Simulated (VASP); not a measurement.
# Ga2O3 (P1) in VASP: single point with PBE

Aim: the single point of Ga2O3 with PBE.

All numbers are computed with VASP 6.6.1; they aren't measurements. Logs are shortened: lines on timing, memory, paths and dates and some standing lists are left out, and cuts for length are marked.

### 1 The cell of the first run

The typed cell holds 10 atoms: a = 5.399 Å, b = 5.399 Å, c = 5.399 Å, α = 55.86°, β = 55.86°, γ = 55.86°.

### 2 Single point, PBE (all Ga atoms moved -0.100 Å, as atom 1 along Cartesian [1 1 1])

The input, INCAR:

```
PREC = Accurate ; ENCUT = 520
EDIFF = 1E-6 ; ISMEAR = 0
SIGMA = 0.05 ; LREAL = F
LASPH = T ; NELM = 60
ALGO = Normal ; ISIF = 2
LWAVE = F ; LCHARG = T
GGA = PE ; LELF = T
LVHAR = T ; NBANDS = 55
```

The input, KPOINTS:

```
regular mesh
0
Gamma
  6 6 6
```

The input, POSCAR:

```
Ga2O3
1.0
    2.5287245564      1.4599598033      4.5410352127
   -2.5287245564      1.4599598033      4.5410352127
    0.0000000000     -2.9199196066      4.5410352127
Ga O
4 6
Direct
    0.3336239541      0.3564556330      0.3648126074
    0.1218864463      0.1447181252      0.1530750996
    0.6218864463      0.6447181252      0.6530750996
    0.8336239541      0.8564556330      0.8648126074
    0.5531733332      0.9468266668      0.2500000000
    0.2500000000      0.5531733332      0.9468266668
    0.9468266668      0.2500000000      0.5531733332
    0.4468266668      0.0531733332      0.7500000000
    0.7500000000      0.4468266668      0.0531733332
    0.0531733332      0.7500000000      0.4468266668
```

Potentials or basis: VASP PAW PBE potentials, release 64 (Ga_d, O).

Run with:

```
$ cat potpaw_PBE.64/Ga_d/POTCAR potpaw_PBE.64/O/POTCAR > POTCAR
$ mpirun -np 1 vasp_std > vasp.out
```

OUTCAR:

```text
PREC = Accurate
   ENCUT = 520
   EDIFF = 1E-6
   ISMEAR = 0
   LREAL = F
   LASPH = T
   NELM = 60
   ISIF = 2
   GGA = PE

 ion  position               nearest neighbor table
   1  0.334  0.356  0.365-  10 1.92   8 1.96   7 2.01   9 2.05   6 2.08   5 2.11   2 2.88
   2  0.122  0.145  0.153-   9 1.88  10 1.90   8 2.00   7 2.09   6 2.16   5 2.19   1 2.88
   3  0.622  0.645  0.653-   6 1.86   5 1.94   7 1.99   8 2.10   9 2.13  10 2.20   4 2.88
   4  0.834  0.856  0.865-   5 1.91   7 2.00   8 2.02   6 2.03   9 2.05  10 2.13   3 2.88
   5  0.553  0.947  0.250-   4 1.91   3 1.94   1 2.11   2 2.19
   6  0.250  0.553  0.947-   3 1.86   4 2.03   1 2.08   2 2.16
   7  0.947  0.250  0.553-   3 1.99   4 2.00   1 2.01   2 2.09
   8  0.447  0.053  0.750-   1 1.96   2 2.00   4 2.02   3 2.10
   9  0.750  0.447  0.053-   2 1.88   1 2.05   4 2.05   3 2.13
  10  0.053  0.750  0.447-   2 1.90   1 1.92   4 2.13   3 2.20

  LATTYP: Found a trigonal (rhomboedric) cell.
 ALAT       =     5.3987898007
 COS(alpha) =     0.5612266819

  Lattice vectors:

 A1 = (   2.5287245564,   1.4599598033,   4.5410352127)
 A2 = (  -2.5287245564,   1.4599598033,   4.5410352127)
 A3 = (   0.0000000000,  -2.9199196066,   4.5410352127)

Analysis of symmetry for initial positions (statically):
=====================================================================
 Subroutine PRICEL returns:
 Original cell was already a primitive cell.

 Routine SETGRP: Setting up the symmetry group for a
 trigonal (rhombohedral) supercell.

 Subroutine GETGRP returns: Found  1 space group operations
 (whereof  1 operations were pure point group operations)
 out of a pool of 12 trial point group operations.

The static configuration has the point symmetry C_1 .

Analysis of symmetry for dynamics (positions and initial velocities):
=====================================================================
 Subroutine PRICEL returns:
 Original cell was already a primitive cell.

 Routine SETGRP: Setting up the symmetry group for a
 trigonal (rhombohedral) supercell.

 Subroutine GETGRP returns: Found  1 space group operations
 (whereof  1 operations were pure point group operations)
 out of a pool of 12 trial point group operations.

The dynamic configuration has the point symmetry C_1 .

 Subroutine INISYM returns: Found  1 space group operations
 (whereof  1 operations are pure point group operations),
 and found     1 'primitive' translations

----------------------------------------------------------------------------------------

                                     Primitive cell

  volume of cell :     100.5885

  direct lattice vectors                    reciprocal lattice vectors
     2.528724556  1.459959803  4.541035213     0.197728139  0.114158394  0.073404701
    -2.528724556  1.459959803  4.541035213    -0.197728139  0.114158394  0.073404701
     0.000000000 -2.919919607  4.541035213     0.000000000 -0.228316788  0.073404701

  length of vectors
     5.398789801  5.398789801  5.398789801     0.239826617  0.239826617  0.239826617

  position of ions in fractional coordinates (direct lattice)
     0.333623954  0.356455633  0.364812607
     0.121886446  0.144718125  0.153075100
     0.621886446  0.644718125  0.653075100
     0.833623954  0.856455633  0.864812607
     0.553173333  0.946826667  0.250000000
     0.250000000  0.553173333  0.946826667
     0.946826667  0.250000000  0.553173333
     0.446826667  0.053173333  0.750000000
     0.750000000  0.446826667  0.053173333
     0.053173333  0.750000000  0.446826667

  ion indices of the primitive-cell ions
   primitive index   ion index
                 1           1
                 2           2
                 3           3
                 4           4
                 5           5
                 6           6
                 7           7
                 8           8
                 9           9
                10          10

----------------------------------------------------------------------------------------

 KPOINTS: regular mesh

Automatic generation of k-mesh.
 Grid dimensions read from file:
 generate k-points for:    6    6    6

 Generating k-lattice:

  Cartesian coordinates                     Fractional coordinates (reciprocal lattice)
     0.032954690  0.019026399  0.012234117     0.166666667  0.000000000  0.000000000
    -0.032954690  0.019026399  0.012234117     0.000000000  0.166666667  0.000000000
     0.000000000 -0.038052798  0.012234117     0.000000000  0.000000000  0.166666667

  Length of vectors
     0.039971103  0.039971103  0.039971103

  Shift w.r.t. Gamma in fractional coordinates (k-lattice)
     0.000000000  0.000000000  0.000000000

 Subroutine IBZKPT returns following result:
 ===========================================

 Found    112 irreducible k-points:

 Following reciprocal coordinates:
            Coordinates               Weight
  0.000000  0.000000  0.000000      1.000000
  0.166667  0.000000 -0.000000      2.000000
  0.000000  0.166667 -0.000000      2.000000
 -0.000000 -0.000000  0.166667      2.000000
  0.333333  0.000000 -0.000000      2.000000
  0.000000  0.333333 -0.000000      2.000000
[... 16 lines left out ...]
 -0.166667  0.500000  0.000000      2.000000
  0.166667  0.000000  0.500000      2.000000
 [... further k-points ...]
   k-points           NKPTS =    112   k-points in BZ     NKDIM =    112   number of bands    NBANDS=     55
   number of dos      NEDOS =    301   number of ions     NIONS =     10
   total plane-waves  NPLWV =  64000
   dimension x,y,z NGX =    40 NGY =   40 NGZ =   40
   dimension x,y,z NGXF=    80 NGYF=   80 NGZF=   80
   ions per type =               4   6
   NGX,Y,Z   is equivalent  to a cutoff of  12.32, 12.32, 12.32 a.u.
   NGXF,Y,Z  is equivalent  to a cutoff of  24.63, 24.63, 24.63 a.u.
 SYSTEM =  unknown system
   PREC   = accura    normal or accurate (medium, high low for compatibility)
   ISTART =      0    job   : 0-new  1-cont  2-samecut
   ICHARG =      2    charge: 1-file 2-atom 10-const
   ISPIN  =      1    spin polarized calculation?
   LNONCOLLINEAR =      F non collinear calculations
   LSORBIT =      F    spin-orbit coupling
   LASPH  =      T    aspherical Exc in radial PAW
   ENCUT  =  520.0 eV  38.22 Ry    6.18 a.u.  10.04 10.04 10.04*2*pi/ulx,y,z
   NELM   =     60;   NELMIN=  2; NELMDL= -5     # of ELM steps
   EDIFF  = 0.1E-05   stopping-criterion for ELM
   LREAL  =      F    real-space projection
   EDIFFG = 0.1E-04   stopping-criterion for IOM
   NSW    =      0    number of steps for IOM
   IBRION =     -1    ionic relax: 0-MD 1-quasi-New 2-CG
   NFREE  =      0    steps in history (QN), initial steepest desc. (CG)
   ISIF   =      2    stress and relaxation
   ISYM   =      2    0-nonsym 1-usesym 2-fastsym
   POTIM  = 0.5000    time-step for ionic-motion
   TEBEG  =    0.0;   TEEND  =   0.0 temperature during run
   PSTRESS=    0.0 pullay stress
   NELECT =      88.0000    total number of electrons
   NUPDOWN=      -1.0000    fix difference up-down
   EMIN   =  10.00;   EMAX   =-10.00  energy-range for DOS
   EFERMI =   0.00;   METHOD = LEGACY
   ISMEAR =     0;   SIGMA  =   0.05  broadening in eV -4-tet -1-fermi 0-gaus
   EFERMI_NEDOS =   21; number of points for ismear=-14 and -15
   IALGO  =     38    algorithm
   IMIX   =      4    mixing-type and parameters
     AMIX     =   0.40;   BMIX     =  1.00
     AMIX_MAG =   1.60;   BMIX_MAG =  1.00
  volume/ion in A,a.u.               =      10.06        67.88
  Fermi-wavevector in a.u.,A,eV,Ry     =   1.565740  2.958819 33.355234  2.451541
  Thomas-Fermi vector in A             =   2.668171
   LORBIT       =      0    0 simple, 1 ext, 2 COOP (PROOUT), +10 PAW based schemes
   GGA     = PE    functional components
   LHFCALC =     F    Hartree Fock is set to
   AEXX    =    0.0000 exact exchange contribution
   IVDW    =     0    specifies the selected vdW correction
   LEPSILON=     F    determine dielectric tensor
   LRPA    =     F    only Hartree local field effects (RPA)
 non-spin polarized calculation
 Gauss-broadening in eV      SIGMA  =   0.05
  energy-cutoff  :      520.00
  volume of cell :      100.59
 maximum number of plane-waves:      2730
   NGX = 21   NGY = 21   NGZ = 21

 number of electron      87.9999988 magnetization

 Free energy of the ion-electron system (eV)
  ---------------------------------------------------
  ext. energy  EPLUGINS =         0.00000000
  ---------------------------------------------------
  free energy    TOTEN  =       -59.23230857 eV

  energy without entropy =      -59.23230857  energy(sigma->0) =      -59.23230857

 E-fermi :   4.4029     XC(G=0): -11.9604

 val. band max:        4.1268540886   @ k =   0.0000  -0.1667   0.1667
 cond. band min:       6.5001152783   @ k =   0.0000   0.0000   0.0000
 fundamental gap:      2.3732611897
 Fermi energy:         4.4028550024

 k-point     1 :       0.0000    0.0000    0.0000
  band No.  band energies     occupation
      1     -14.5944      2.00000
      2     -12.7754      2.00000
      3     -12.7631      2.00000
      4     -12.7312      2.00000
      5     -12.7130      2.00000
      6     -12.6452      2.00000
[... 47 lines left out ...]
     54      15.0753      0.00000
     55      16.0765      0.00000

 k-point     2 :       0.1667    0.0000   -0.0000
  band No.  band energies     occupation
      1     -14.4769      2.00000
      2     -12.8834      2.00000
      3     -12.7753      2.00000
      4     -12.7504      2.00000
      5     -12.7147      2.00000
      6     -12.6667      2.00000
[... 47 lines left out ...]
     54      15.6180      0.00000
     55      15.8972      0.00000
[... 1216 lines left out ...]
     54      15.8381      0.00000
     55      16.0572      0.00000

 k-point    24 :       0.1667    0.0000    0.5000
  band No.  band energies     occupation
      1     -13.7994      2.00000
      2     -13.4664      2.00000
      3     -12.8756      2.00000
      4     -12.8299      2.00000
      5     -12.7617      2.00000
      6     -12.6805      2.00000
[... 47 lines left out ...]
     54      15.8474      0.00000
     55      16.0387      0.00000

 [... further k-points ...]

------------------------ aborting loop because EDIFF is reached ----------------------------------------

  FORCE on cell =-STRESS in cart. coord.  units (eV):
  Direction    XX          YY          ZZ          XY          YZ          ZX
  --------------------------------------------------------------------------------------
  -------------------------------------------------------------------------------------
  Total        1.1933164      1.3719564      1.0680034      0.1491300      0.4124166      0.3346555
  in kB       19.0071785     21.8525612     17.0111891      2.3753476      6.5689830      5.3304026
  external PRESSURE =      19.2903096 kB  Pullay stress =       0.0000000 kB

 VOLUME and BASIS-vectors are now :
 -----------------------------------------------------------------------------
  energy-cutoff  :      520.00
  volume of cell :      100.59
      direct lattice vectors                 reciprocal lattice vectors
     2.528724556  1.459959803  4.541035213     0.197728139  0.114158394  0.073404701
    -2.528724556  1.459959803  4.541035213    -0.197728139  0.114158394  0.073404701
     0.000000000 -2.919919607  4.541035213     0.000000000 -0.228316788  0.073404701

 POSITION                                       TOTAL-FORCE (eV/Angst)
 -----------------------------------------------------------------------------------
     -0.05774     -0.05774      4.79030         0.456008      0.516623      0.304421
     -0.05774     -0.05774      1.90578         0.644328      0.435008      0.320715
     -0.05774     -0.05774      8.71733         0.513895      0.777005      0.338571
     -0.05774     -0.05774     11.60186         0.584954      0.489113      0.286611
     -0.99544      1.45996      7.94681        -0.253346     -0.322453      0.065346
     -0.76664     -1.59206      7.94681        -0.585746     -0.663324     -0.479247
      1.76208      0.13210      7.94681        -0.259460     -0.377447     -0.213815
      0.99544     -1.45996      5.67629        -0.330098     -0.239338     -0.114560
      0.76664      1.59206      5.67629        -0.620155     -0.304466     -0.430505
     -1.76208     -0.13210      5.67629        -0.150380     -0.310721     -0.077537
 -----------------------------------------------------------------------------------
    total drift:                               -0.000319     -0.001786      0.000577

  FREE ENERGIE OF THE ION-ELECTRON SYSTEM (eV)
  ---------------------------------------------------
  free  energy   TOTEN  =       -59.2323085747 eV

  energy  without entropy=      -59.2323085747  energy(sigma->0) =      -59.23230857
```

Wall time 13 min (1 thread of Intel Xeon Platinum 8259CL at 2.50GHz (Skylake/Cascade Lake), shared host); peak memory 0.55 GiB.

Results:

| Quantity | Value |
| --- | --- |
| Free energy | -59.2323 eV |
| Pressure | 1.9 GPa |
| Largest force | 1.006 eV/Å |
| Band gap on the k mesh | 2.37 eV (least direct gap 2.58 eV) |

Forces in eV/Å, atoms in the order of the input:
```
Ga   0.456  0.517  0.304
Ga   0.644  0.435  0.321
Ga   0.514  0.777  0.339
Ga   0.585  0.489  0.287
O   -0.253 -0.322  0.065
O   -0.586 -0.663 -0.479
O   -0.259 -0.377 -0.214
O   -0.330 -0.239 -0.115
O   -0.620 -0.304 -0.431
O   -0.150 -0.311 -0.078
```

Caveat: the cell differs from its parent crystal (all Ga atoms moved -0.100 Å, as atom 1 along Cartesian [1 1 1]); forces of over 1 eV/Å act on the atoms, so gaps and moduli don't describe the material at rest. A k mesh can miss the band edges.
